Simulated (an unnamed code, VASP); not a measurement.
**Cs in VASP and in the unnamed code**

```xyz
2
Lattice="2.6750 -4.6731 0.0000 2.6750 4.6731 0.0000 0.0000 0.0000 8.6644" Properties=species:S:1:pos:R:3 pbc="T T T"
Cs    2.6750   -3.1303    6.4983
Cs    2.6750    3.1303    2.1661
```

Alike in both runs: functional PBEsol; k mesh 10 × 10 × 6; occupations gaussian, width 0.1 eV; no spin polarisation.

The unnamed code relaxed the structure, and its values are those at the end. VASP's run is a single point on that final structure, the one shown.

```csv
,VASP,unnamed code
version,VASP 6.6.1,unnamed code
potentials or method,"VASP PAW PBE potentials, release 64 (Cs_sv)","scalar-relativistic, plane waves, PAW"
plane-wave cutoff (eV),520,420
valence electrons in the cell,18,18
```

```tsv
	VASP	unnamed code	unnamed code less VASP
gap on the k mesh at the Fermi level (eV)	none	none	-
pressure (GPa)	0.0	0.0	+0.01
```

VASP's potentials were made for PBE, not for PBEsol. A gap of «none» marks a metal or a gap that the smearing closes.

Neither program's run includes spin-orbit coupling.
